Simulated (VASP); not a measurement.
A run of VASP 6.6.1 is set up as follows.

INCAR

```
PREC = Accurate ; ENCUT = 520
EDIFF = 1E-7 ; ISMEAR = 0
SIGMA = 0.2 ; LREAL = F
LASPH = T ; NELM = 150
ALGO = Normal ; ISIF = 2
LWAVE = F ; LCHARG = F
ISPIN = 2 ; MAGMOM = 0 0 1 0 0 0
LORBIT = 11 ; LMAXMIX = 4
GGA = PE ; NBANDS = 39
```

The input KPOINTS:

```
regular mesh
0
Gamma
  5 5 3
```

POSCAR

```
Ca2RuO3
1.0
    3.3767878735      0.0000000000      0.0000000000
   -1.6883939368      2.9243840817      0.0000000000
    0.0000000000      0.0000000000      7.4693924305
Ca Ru O
2 1 3
Direct
    0.3333333333      0.6666666667      0.3121991605
    0.6666666667      0.3333333333      0.6878008395
    0.0000000000      0.0000000000      0.0000000000
    0.3333333333      0.6666666667      0.8728971627
    0.6666666667      0.3333333333      0.1271028373
    0.0000000000      0.0000000000      0.5000000000
```

Potentials or basis: VASP PAW PBE potentials, release 64 (Ca_sv, Ru_pv, O).

The run is started by

```bash
$ cat potpaw_PBE.64/Ca_sv/POTCAR potpaw_PBE.64/Ru_pv/POTCAR potpaw_PBE.64/O/POTCAR > POTCAR
$ mpirun -np 1 vasp_std > vasp.out
```

(1) What does it give for the band gap on the k mesh?

(2) Estimate the largest force.

(3) Estimate the net moment.

(4) Estimate the pressure.

## Answers

(1) 1.51 eV (least direct gap 1.80 eV).

(2) 0.020 eV/Å.

(3) 0.00 μB per cell.

(4) 0.6 GPa.

Caveat: the k points lie up to 0.43 Å⁻¹ apart.

The PBE single point behind this (6 atoms in its input) took 44 s of wall time on one MPI rank of Intel Xeon 6975P-C (Granite Rapids). The host was shared, so the time is rough.
